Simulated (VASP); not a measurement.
# B (P4/mmm) in VASP: a series of runs

Runs on B. Level: PBE. Tasks: electric field gradients.

Everything below comes from runs of VASP 6.6.1. Logs are shortened: lines on timing, memory, paths and dates and some standing lists are left out, and cuts for length are marked.

## 1. The cell of the first run

It takes space group P4/mmm (No. 123, tetragonal). The conventional cell has a = 1.829 Å, b = 1.829 Å, c = 1.886 Å, α = 90.00°, β = 90.00°, γ = 90.00°. Within 2.4 Å of B (site symmetry 4/mmm) lie 6 B at 1.83 to 1.89 Å.

## 2. Electric field gradients, PBE (x and y stretched by -3 %, z held)

INCAR

```
ALGO = Normal ; EDIFF = 1E-8
ENCUT = 420 ; GGA = PE
GGA_COMPAT = F ; ISIF = 2
ISMEAR = -1 ; LASPH = T
LCHARG = F ; LEFG = T
LREAL = F ; LWAVE = F
NBANDS = 8 ; NELM = 120
PREC = Accurate ; SIGMA = 0.05
```

KPOINTS

```
k-points
0
Gamma
  18 18 18
```

POSCAR

```
B
1.0
    1.8289429355      0.0000000000      0.0000000000
    0.0000000000      1.8289429355      0.0000000000
    0.0000000000      0.0000000000      1.8855081809
B
1
Direct
    0.0000000000      0.0000000000      0.0000000000
```

Potentials or basis: VASP PAW PBE potentials, release 64 (B).

Started as:

```sh
$ cat potpaw_PBE.64/B/POTCAR > POTCAR
$ mpirun -np 1 vasp_std > vasp.out
```

OUTCAR:

```text
EDIFF = 1E-8
   ENCUT = 420
   GGA = PE
   ISIF = 2
   ISMEAR = -1
   LASPH = T
   LREAL = F
   NELM = 120
   PREC = Accurate

 ion  position               nearest neighbor table
   1  0.000  0.000  0.000-

  LATTYP: Found a simple tetragonal cell.
 ALAT       =     1.8289429355
 C/A-ratio  =     1.0309278350

  Lattice vectors:

 A1 = (   1.8289429355,   0.0000000000,   0.0000000000)
 A2 = (   0.0000000000,   1.8289429355,   0.0000000000)
 A3 = (   0.0000000000,   0.0000000000,   1.8855081809)

Analysis of symmetry for initial positions (statically):
=====================================================================
 Subroutine PRICEL returns:
 Original cell was already a primitive cell.

 Routine SETGRP: Setting up the symmetry group for a
 simple tetragonal supercell.

 Subroutine GETGRP returns: Found 16 space group operations
 (whereof 16 operations were pure point group operations)
 out of a pool of 16 trial point group operations.

The static configuration has the point symmetry D_4h.

Analysis of symmetry for dynamics (positions and initial velocities):
=====================================================================
 Subroutine PRICEL returns:
 Original cell was already a primitive cell.

 Routine SETGRP: Setting up the symmetry group for a
 simple tetragonal supercell.

 Subroutine GETGRP returns: Found 16 space group operations
 (whereof 16 operations were pure point group operations)
 out of a pool of 16 trial point group operations.

The dynamic configuration has the point symmetry D_4h.

 Subroutine INISYM returns: Found 16 space group operations
 (whereof 16 operations are pure point group operations),
 and found     1 'primitive' translations

----------------------------------------------------------------------------------------

                                     Primitive cell

  volume of cell :       6.3071

  direct lattice vectors                    reciprocal lattice vectors
     1.828942935  0.000000000  0.000000000     0.546763915  0.000000000  0.000000000
     0.000000000  1.828942935  0.000000000     0.000000000  0.546763915  0.000000000
     0.000000000  0.000000000  1.885508181     0.000000000  0.000000000  0.530360998

[... 117 lines left out ...]

 number of electron       3.0000000 magnetization

 Free energy of the ion-electron system (eV)
  ---------------------------------------------------
  ext. energy  EPLUGINS =         0.00000000
  ---------------------------------------------------
  free energy    TOTEN  =        -5.58361777 eV

  energy without entropy =       -5.58076627  energy(sigma->0) =       -5.58219202

 E-fermi :   7.6592     XC(G=0): -12.6307

 val. band max:        7.6296702475   @ k =   0.3333   0.0000   0.1111
 cond. band min:       7.6598710574   @ k =   0.2222   0.0556   0.3333
 fundamental gap:      0.0302008099
 Fermi energy:         7.6591607037

 k-point     1 :       0.0000    0.0000    0.0000
  band No.  band energies     occupation
      1      -8.7310      2.00000
      2      20.6858      0.00000
      3      22.5670      0.00000
      4      22.5670      0.00000
      5      31.6388      0.00000
      6      33.1654      0.00000
      7      42.5376      0.00000
      8      62.4041      0.00000
[... 243 lines left out ...]
 k-point    24 :       0.3333    0.1111    0.0000
  band No.  band energies     occupation
      1      -4.3622      2.00000
      2       7.6620      0.97113
      3      22.6183      0.00000
      4      24.0497      0.00000
      5      36.7762      0.00000
      6      39.2612      0.00000
      7      47.8891      0.00000
      8      47.9587      0.00000

 [... further k-points ...]

------------------------ aborting loop because EDIFF is reached ----------------------------------------

  FORCE on cell =-STRESS in cart. coord.  units (eV):
  Direction    XX          YY          ZZ          XY          YZ          ZX
  --------------------------------------------------------------------------------------
  -------------------------------------------------------------------------------------
  Total        0.7406952      0.7406952      0.4473741      0.0000000     -0.0000000      0.0000000
  in kB      188.1574255    188.1574255    113.6456119      0.0000000     -0.0000000      0.0000000
  external PRESSURE =     163.3201543 kB  Pullay stress =       0.0000000 kB

 VOLUME and BASIS-vectors are now :
 -----------------------------------------------------------------------------
  energy-cutoff  :      420.00
  volume of cell :        6.31
      direct lattice vectors                 reciprocal lattice vectors
     1.828942935  0.000000000  0.000000000     0.546763915  0.000000000  0.000000000
     0.000000000  1.828942935  0.000000000     0.000000000  0.546763915  0.000000000
     0.000000000  0.000000000  1.885508181     0.000000000  0.000000000  0.530360998

 POSITION                                       TOTAL-FORCE (eV/Angst)
 -----------------------------------------------------------------------------------
      0.00000      0.00000      0.00000         0.000000      0.000000      0.000000
 -----------------------------------------------------------------------------------
    total drift:                                0.000000     -0.000000      0.000000

  FREE ENERGIE OF THE ION-ELECTRON SYSTEM (eV)
  ---------------------------------------------------
  free  energy   TOTEN  =        -5.5836177735 eV

  energy  without entropy=       -5.5807662705  energy(sigma->0) =       -5.58219202

 Electric field gradients (V/A^2)
---------------------------------------------------------------------
 ion       V_xx      V_yy      V_zz      V_xy      V_xz      V_yz
---------------------------------------------------------------------
   1      -0.933    -0.933     1.866    -0.000    -0.000    -0.000
---------------------------------------------------------------------

 Electric field gradients after diagonalization (V/A^2)
 (convention: |V_zz| > |V_xx| > |V_yy|)
----------------------------------------------------------------------
 ion       V_xx      V_yy      V_zz     asymmetry (V_yy - V_xx)/ V_zz
----------------------------------------------------------------------
   1      -0.933    -0.933     1.866       0.000
----------------------------------------------------------------------

           NMR quadrupolar parameters

 Cq : quadrupolar parameter    Cq=e*Q*V_zz/h
 eta: asymmetry parameters     (V_yy - V_xx)/ V_zz
 Q  : nuclear electric quadrupole moment in mb (millibarn)
----------------------------------------------------------------------
 ion       Cq(MHz)       eta       Q (mb)
----------------------------------------------------------------------
   1       0.005       0.000       1.000
----------------------------------------------------------------------
```

stdout:

```text
POSCAR found type information on POSCAR B
 POSCAR found :  1 types and       1 ions
 scaLAPACK will be used
 LDA part: xc-table for (Slater+PW92), standard interpolation
 POSCAR, INCAR and KPOINTS ok, starting setup
 FFT: planning ... GRIDC
 FFT: planning ... GRID_SOFT
 FFT: planning ... GRID
 WAVECAR not read
 entering main loop
ion   1
```

Run time: 20 s. Hardware: 1 thread of Intel Xeon 8259CL, shared host; peak memory 0.12 GiB.

What came out:

```yaml
Free_energy: -5.5836 eV
Pressure: 16.3 GPa
Band_gap_on_the_k_mesh: zero (an odd number of electrons rules out a gap without spin polarisation)
Largest_electric_field_gradient_by_atom: B +1.9 V/Å²
```

Levels at points of the mesh, in eV from the Fermi level:
| k point | band 1 | band 2 | band 3 | band 4 | band 5 | band 6 | band 7 |
| --- | --- | --- | --- | --- | --- | --- | --- |
| (0.00, 0.00, 0.00) | -16.39 | 13.03 | 14.91 | 14.91 | 23.98 | 25.51 | 34.88 |
| (0.50, 0.00, 0.00) | -8.69 | -5.98 | 17.47 | 19.16 | 30.74 | 32.30 | 36.13 |
| (0.50, 0.50, 0.00) | -1.87 | -1.87 | 5.53 | 8.45 | 21.11 | 40.91 | 40.91 |
| (0.00, 0.00, 0.50) | -8.83 | -6.88 | 18.62 | 18.62 | 31.68 | 32.59 | 38.38 |
| (0.50, 0.00, 0.50) | -2.56 | -1.87 | 4.55 | 8.06 | 22.14 | 42.27 | 42.52 |
| (0.50, 0.50, 0.50) | 3.32 | 3.32 | 4.11 | 16.70 | 17.14 | 17.14 | 19.46 |

Electric field gradients, principal values (V/Å²):
```csv
atom,least,middle,greatest (by size)
1 B,-0.933,-0.933,1.866
```

Caveat: the cell differs from its parent crystal (x and y stretched by -3 %, z held); the cell stands under pressure; without QUAD_EFG the Cq values of the log hold for a quadrupole moment of 1 mb, not for the nuclei.

## 3. Electric field gradients, PBE (z stretched by +1.5 % at fixed volume)

INCAR

```
SYSTEM = B
PREC = Accurate
ENCUT = 420
EDIFF = 1E-8
ISMEAR = -1
SIGMA = 0.05
LREAL = .FALSE.
LASPH = .TRUE.
NELM = 120
ALGO = Normal
ISIF = 2
LWAVE = .FALSE.
LCHARG = .FALSE.
GGA = PE
LEFG = .TRUE.
NBANDS = 8
GGA_COMPAT = .FALSE.
```

KPOINTS

```
Automatic mesh
0
G
  18 18 18
  0 0 0
```

POSCAR

```
B
1.0
    1.8715239965      0.0000000000      0.0000000000
    0.0000000000      1.8715239965      0.0000000000
    0.0000000000      0.0000000000      1.9137908036
B
1
Direct
    0.0000000000      0.0000000000      0.0000000000
```

Potentials or basis: VASP PAW PBE potentials, release 64 (B).

Started as:

```sh
$ cat potpaw_PBE.64/B/POTCAR > POTCAR
$ mpirun -np 1 vasp_std > vasp.out
```

OUTCAR:

```text
SYSTEM = B
   PREC = Accurate
   ENCUT = 420
   EDIFF = 1E-8
   ISMEAR = -1
   LREAL = .FALSE.
   LASPH = .TRUE.
   NELM = 120
   ISIF = 2
   GGA = PE

 ion  position               nearest neighbor table
   1  0.000  0.000  0.000-

  LATTYP: Found a simple tetragonal cell.
 ALAT       =     1.8715239965
 C/A-ratio  =     1.0225841652

  Lattice vectors:

 A1 = (   1.8715239965,   0.0000000000,   0.0000000000)
 A2 = (   0.0000000000,   1.8715239965,   0.0000000000)
 A3 = (   0.0000000000,   0.0000000000,   1.9137908036)

Analysis of symmetry for initial positions (statically):
=====================================================================
 Subroutine PRICEL returns:
 Original cell was already a primitive cell.

[... 447 lines left out ...]
  in kB       18.3660101     18.3660101    -28.0270566      0.0000000     -0.0000000      0.0000000
  external PRESSURE =       2.9016545 kB  Pullay stress =       0.0000000 kB

 VOLUME and BASIS-vectors are now :
 -----------------------------------------------------------------------------
  energy-cutoff  :      420.00
  volume of cell :        6.70
      direct lattice vectors                 reciprocal lattice vectors
     1.871523996  0.000000000  0.000000000     0.534323900  0.000000000  0.000000000
     0.000000000  1.871523996  0.000000000     0.000000000  0.534323900  0.000000000
     0.000000000  0.000000000  1.913790804     0.000000000  0.000000000  0.522523150

 POSITION                                       TOTAL-FORCE (eV/Angst)
 -----------------------------------------------------------------------------------
      0.00000      0.00000      0.00000         0.000000      0.000000      0.000000
 -----------------------------------------------------------------------------------
    total drift:                                0.000000     -0.000000      0.000000

  FREE ENERGIE OF THE ION-ELECTRON SYSTEM (eV)
  ---------------------------------------------------
  free  energy   TOTEN  =        -5.6047008416 eV

  energy  without entropy=       -5.6016799333  energy(sigma->0) =       -5.60319039

 Electric field gradients (V/A^2)
---------------------------------------------------------------------
 ion       V_xx      V_yy      V_zz      V_xy      V_xz      V_yz
---------------------------------------------------------------------
   1      -0.736    -0.736     1.473    -0.000     0.000     0.000
---------------------------------------------------------------------

 Electric field gradients after diagonalization (V/A^2)
 (convention: |V_zz| > |V_xx| > |V_yy|)
----------------------------------------------------------------------
 ion       V_xx      V_yy      V_zz     asymmetry (V_yy - V_xx)/ V_zz
----------------------------------------------------------------------
   1      -0.736    -0.736     1.473       0.000
----------------------------------------------------------------------

           NMR quadrupolar parameters

 Cq : quadrupolar parameter    Cq=e*Q*V_zz/h
 eta: asymmetry parameters     (V_yy - V_xx)/ V_zz
 Q  : nuclear electric quadrupole moment in mb (millibarn)
----------------------------------------------------------------------
 ion       Cq(MHz)       eta       Q (mb)
----------------------------------------------------------------------
   1       0.004       0.000       1.000
----------------------------------------------------------------------
```

OSZICAR:

```text
N       E                     dE             d eps       ncg     rms          rms(c)
DAV:   1    -0.426431854210E+01   -0.42643E+01   -0.13384E+03 10088   0.250E+02
DAV:   2    -0.561951271881E+01   -0.13552E+01   -0.13127E+01 11440   0.277E+01
DAV:   3    -0.562087089058E+01   -0.13582E-02   -0.13576E-02 10352   0.850E-01
DAV:   4    -0.562087094491E+01   -0.54332E-07   -0.53979E-07 12592   0.489E-03
DAV:   5    -0.562087094421E+01    0.70503E-09   -0.17623E-11 10224   0.143E-05    0.162E+00
DAV:   6    -0.560920171967E+01    0.11669E-01   -0.37862E-03  9872   0.354E-01    0.994E-01
DAV:   7    -0.560467680545E+01    0.45249E-02   -0.61095E-03 10080   0.464E-01    0.634E-02
DAV:   8    -0.560470155564E+01   -0.24750E-04   -0.42236E-05  9600   0.514E-02    0.115E-02
DAV:   9    -0.560470064302E+01    0.91262E-06   -0.32166E-06 11416   0.106E-02    0.343E-03
DAV:  10    -0.560470084109E+01   -0.19807E-06   -0.62368E-08  9968   0.170E-03    0.240E-04
DAV:  11    -0.560470084165E+01   -0.55573E-09   -0.12302E-09  7384   0.248E-04
   1 F= -.56047008E+01 E0= -.56031904E+01  d E =-.302091E-02
```

stdout:

```text
POSCAR found type information on POSCAR B
 POSCAR found :  1 types and       1 ions
 scaLAPACK will be used
 LDA part: xc-table for (Slater+PW92), standard interpolation
 POSCAR, INCAR and KPOINTS ok, starting setup
 FFT: planning ... GRIDC
 FFT: planning ... GRID_SOFT
 FFT: planning ... GRID
 WAVECAR not read
 entering main loop
ion   1
```

Wall time 16 s (1 thread of Intel Xeon 8259CL, shared host); peak memory 0.12 GiB.

Results:

| Item | Value |
| --- | --- |
| Free energy | -5.6047 eV |
| Pressure | 0.3 GPa |
| Band gap on the k mesh | zero (an odd number of electrons rules out a gap without spin polarisation) |
| Largest electric field gradient by atom | B +1.5 V/Å² |

Electric field gradients, principal values (V/Å²):
```
atom   least  middle  greatest (by size)
 1 B  -0.736  -0.736               1.473
```

Caveat: without QUAD_EFG the Cq values of the log hold for a quadrupole moment of 1 mb, not for the nuclei.
